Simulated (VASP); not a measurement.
# YBBr6 (R-3m) in VASP: single point with r2SCAN+rVV10

Aim: the single point of YBBr6 with r2SCAN+rVV10.

Everything below comes from runs of VASP 6.6.1. Logs are shortened: lines on timing, memory, paths and dates and some standing lists are left out, and cuts for length are marked.

## 1. The cell of the first run

The structure is trigonal, space group R-3m (No. 166). Conventional cell: a = 11.743 Å, b = 11.743 Å, c = 6.554 Å, α = 90.00°, β = 90.00°, γ = 120.00°. Y (site symmetry -3m) has 6 Br at 2.77 Å and 2 B at 3.28 Å within 3.7 Å. Within 3.1 Å of B (site symmetry -3m) lie 6 Br at 2.36 Å. Within 3.1 Å of Br (site symmetry m) lie 1 B at 2.36 Å and 1 Y at 2.77 Å.

## 2. Single point, r2SCAN+rVV10

Contents of POSCAR:

```
YBBr6
1.0
    5.8712965606      3.3897946498      2.1846960469
   -5.8712965606      3.3897946498      2.1846960469
    0.0000000000     -6.7795892995      2.1846960470
Y B Br
1 1 6
Direct
    0.5000000000      0.5000000000      0.5000000000
    0.0000000000      0.0000000000      0.0000000000
    1.0084791935      0.2968654540      0.2968654540
    0.2968654540      1.0084791935      0.2968654540
    0.2968654540      0.2968654540      1.0084791935
   -0.0084791935      0.7031345460      0.7031345460
    0.7031345460     -0.0084791935      0.7031345460
    0.7031345460      0.7031345460     -0.0084791935
```

Contents of INCAR.step1:

```
PREC     = Accurate       # precision mode
ENCUT    = 520            # plane-wave cutoff, eV
ISMEAR   = -1             # smearing method
SIGMA    = 0.03           # smearing width, eV
LREAL    = F              # projectors in reciprocal space
LASPH    = T              # aspherical terms in the spheres
NELM     = 100            # most SCF steps
NBANDS   = 38             # bands
GGA      = PE             # functional
ALGO     = Normal         # electronic algorithm
EDIFF    = 1E-4           # SCF threshold, eV
LWAVE    = T              # write WAVECAR
LCHARG   = F              # write CHGCAR
```

Contents of INCAR.step2:

```
PREC     = Accurate       # precision mode
ENCUT    = 520            # plane-wave cutoff, eV
EDIFF    = 1E-6           # SCF threshold, eV
ISMEAR   = -1             # smearing method
SIGMA    = 0.03           # smearing width, eV
LREAL    = F              # projectors in reciprocal space
LASPH    = T              # aspherical terms in the spheres
NELM     = 100            # most SCF steps
ALGO     = Normal         # electronic algorithm
ISIF     = 2              # what is computed and relaxed
LWAVE    = F              # write WAVECAR
LCHARG   = F              # write CHGCAR
METAGGA  = R2SCAN         # meta-GGA
LMIXTAU  = T            
LUSE_VDW = T            
IVDW_NL  = 2            
BPARAM   = 11.95        
CPARAM   = 0.0093       
NBANDS   = 38             # bands
ISTART   = 1
```

Contents of KPOINTS:

```
Automatic mesh
0
Gamma
  4 4 4
```

Potentials or basis: VASP PAW PBE potentials, release 64 (Y_sv, B, Br).

Run with:

```console
> cat potpaw_PBE.64/Y_sv/POTCAR potpaw_PBE.64/B/POTCAR potpaw_PBE.64/Br/POTCAR > POTCAR
> cp INCAR.step1 INCAR
> mpirun -np 1 vasp_std > vasp.out
> cp INCAR.step2 INCAR
> mpirun -np 1 vasp_std > vasp.out
```

OUTCAR:

```text
PREC = Accurate
   ENCUT = 520
   EDIFF = 1E-6
   ISMEAR = -1
   LREAL = F
   LASPH = T
   NELM = 100
   ISIF = 2
   METAGGA = R2SCAN
   IVDW_NL = 2
   BPARAM = 11.95
   ISTART = 1

 ion  position               nearest neighbor table
   1  0.500  0.500  0.500-   5 2.77   8 2.77   3 2.77   6 2.77   7 2.77   4 2.77
   2  0.000  0.000  0.000-   3 2.36   4 2.36   6 2.36   7 2.36   5 2.36   8 2.36
   3  0.008  0.297  0.297-   2 2.36   1 2.77
   4  0.297  0.008  0.297-   2 2.36   1 2.77
   5  0.297  0.297  0.008-   2 2.36   1 2.77
   6  0.992  0.703  0.703-   2 2.36   1 2.77
   7  0.703  0.992  0.703-   2 2.36   1 2.77
   8  0.703  0.703  0.992-   2 2.36   1 2.77

  LATTYP: Found a trigonal (rhomboedric) cell.
 ALAT       =     7.1229016480
 COS(alpha) =    -0.3588894744

  Lattice vectors:

 A1 = (   5.8712965606,   3.3897946498,   2.1846960469)
 A2 = (  -5.8712965606,   3.3897946498,   2.1846960469)
 A3 = (   0.0000000000,  -6.7795892995,   2.1846960470)

Analysis of symmetry for initial positions (statically):
=====================================================================
 Subroutine PRICEL returns:
 Original cell was already a primitive cell.

 Routine SETGRP: Setting up the symmetry group for a
 trigonal (rhombohedral) supercell.

 Subroutine GETGRP returns: Found 12 space group operations
 (whereof 12 operations were pure point group operations)
 out of a pool of 12 trial point group operations.

The static configuration has the point symmetry D_3d.

Analysis of symmetry for dynamics (positions and initial velocities):
=====================================================================
 Subroutine PRICEL returns:
 Original cell was already a primitive cell.

 Routine SETGRP: Setting up the symmetry group for a
 trigonal (rhombohedral) supercell.

 Subroutine GETGRP returns: Found 12 space group operations
 (whereof 12 operations were pure point group operations)
 out of a pool of 12 trial point group operations.

The dynamic configuration has the point symmetry D_3d.

 Subroutine INISYM returns: Found 12 space group operations
 (whereof 12 operations are pure point group operations),
 and found     1 'primitive' translations

----------------------------------------------------------------------------------------

                                     Primitive cell

  volume of cell :     260.8853

[... 92 lines left out ...]
   IBRION =     -1    ionic relax: 0-MD 1-quasi-New 2-CG
   NFREE  =      0    steps in history (QN), initial steepest desc. (CG)
   ISIF   =      2    stress and relaxation
   ISYM   =      2    0-nonsym 1-usesym 2-fastsym
   POTIM  = 0.5000    time-step for ionic-motion
   TEBEG  =    0.0;   TEEND  =   0.0 temperature during run
   PSTRESS=    0.0 pullay stress
   NELECT =      56.0000    total number of electrons
   NUPDOWN=      -1.0000    fix difference up-down
   EMIN   =  10.00;   EMAX   =-10.00  energy-range for DOS
   EFERMI =   0.00;   METHOD = LEGACY
   ISMEAR =    -1;   SIGMA  =   0.03  broadening in eV -4-tet -1-fermi 0-gaus
   EFERMI_NEDOS =   21; number of points for ismear=-14 and -15
   IALGO  =     38    algorithm
   IMIX   =      4    mixing-type and parameters
     AMIX     =   0.40;   BMIX     =  1.00
     AMIX_MAG =   1.60;   BMIX_MAG =  1.00
  volume/ion in A,a.u.               =      32.61       220.07
  Fermi-wavevector in a.u.,A,eV,Ry     =   0.980214  1.852336 13.072745  0.960820
  Thomas-Fermi vector in A             =   2.111127
   LORBIT       =      0    0 simple, 1 ext, 2 COOP (PROOUT), +10 PAW based schemes
   METAGGA = R2SCAN    functional components
   LHFCALC =     F    Hartree Fock is set to
   AEXX    =    0.0000 exact exchange contribution
   IVDW_NL    =     2    kernel type
   BPARAM     =11.9500
   IVDW    =     0    specifies the selected vdW correction
   LEPSILON=     F    determine dielectric tensor
   LRPA    =     F    only Hartree local field effects (RPA)
 non-spin polarized calculation
  energy-cutoff  :      520.00
  volume of cell :      260.89
 maximum number of plane-waves:      7046
 NGX is ok and might be reduce to    54

 number of electron      56.0000006 magnetization

 Free energy of the ion-electron system (eV)
  ---------------------------------------------------
  ext. energy  EPLUGINS =         0.00000000
  ---------------------------------------------------
  free energy    TOTEN  =      -112.72676498 eV

  energy without entropy =     -112.72676498  energy(sigma->0) =     -112.72676498

 E-fermi :   0.0457     XC(G=0):  -8.1495

 val. band max:       -0.7252263299   @ k =   0.0000   0.0000   0.0000
 cond. band min:       0.8992395269   @ k =   0.0000   0.0000   0.0000
 fundamental gap:      1.6244658568
 Fermi energy:         0.0457381721

 k-point     1 :       0.0000    0.0000    0.0000
  band No.  band energies     occupation
      1     -43.9780      2.00000
      2     -23.4107      2.00000
      3     -23.3273      2.00000
      4     -23.3273      2.00000
      5     -16.0914      2.00000
      6     -14.8804      2.00000
[... 522 lines left out ...]
     37       6.1874      0.00000
     38       6.5028      0.00000

------------------------ aborting loop because EDIFF is reached ----------------------------------------

  FORCE on cell =-STRESS in cart. coord.  units (eV):
  Direction    XX          YY          ZZ          XY          YZ          ZX
  --------------------------------------------------------------------------------------
  -------------------------------------------------------------------------------------
  Total        0.0676641      0.0676641      0.1186738     -0.0000000      0.0000000     -0.0000000
  in kB        0.4155462      0.4155462      0.7288123     -0.0000000      0.0000000     -0.0000000
  external PRESSURE =       0.5199683 kB  Pullay stress =       0.0000000 kB

 VOLUME and BASIS-vectors are now :
 -----------------------------------------------------------------------------
  energy-cutoff  :      520.00
  volume of cell :      260.89
      direct lattice vectors                 reciprocal lattice vectors
     5.871296561  3.389794650  2.184696047     0.085160066  0.049167187  0.152576526
    -5.871296561  3.389794650  2.184696047    -0.085160066  0.049167187  0.152576526
     0.000000000 -6.779589300  2.184696047     0.000000000 -0.098334374  0.152576526

 POSITION                                       TOTAL-FORCE (eV/Angst)
 -----------------------------------------------------------------------------------
      0.00000      0.00000      3.27704        -0.000000      0.000000      0.000000
      0.00000      0.00000      0.00000         0.000000      0.000000     -0.000000
     -1.69320     -0.97757      1.31565        -0.013371     -0.007720     -0.003996
      1.69320     -0.97757      1.31565         0.013371     -0.007720     -0.003996
      0.00000      1.95514      1.31565         0.000000      0.015440     -0.003996
      1.69320      0.97757      5.23844         0.013371      0.007720      0.003996
     -1.69320      0.97757      5.23844        -0.013371      0.007720      0.003996
      0.00000     -1.95514      5.23844         0.000000     -0.015440      0.003996
 -----------------------------------------------------------------------------------
    total drift:                               -0.000000     -0.000000     -0.000000

  FREE ENERGIE OF THE ION-ELECTRON SYSTEM (eV)
  ---------------------------------------------------
  free  energy   TOTEN  =      -112.7267649824 eV

  energy  without entropy=     -112.7267649824  energy(sigma->0) =     -112.72676498
```

Wall time 10 min (1 thread of Intel Xeon 6975P-C (Granite Rapids), shared host); peak memory 1.1 GiB.

What came out:

```yaml
Free_energy: -112.7268 eV
Pressure: 0.1 GPa
Largest_force: 0.016 eV/Å
Band_gap_on_the_k_mesh: 1.62 eV
```

Forces on the atoms (eV/Å):
```
Y    0.000  0.000  0.000
B    0.000  0.000  0.000
Br  -0.013 -0.008 -0.004
Br   0.013 -0.008 -0.004
Br   0.000  0.015 -0.004
Br   0.013  0.008  0.004
Br  -0.013  0.008  0.004
Br   0.000 -0.015  0.004
```

Caveat: the PAW data sets were made with another functional, which shifts forces and pressure a little. A k mesh can miss the band edges.
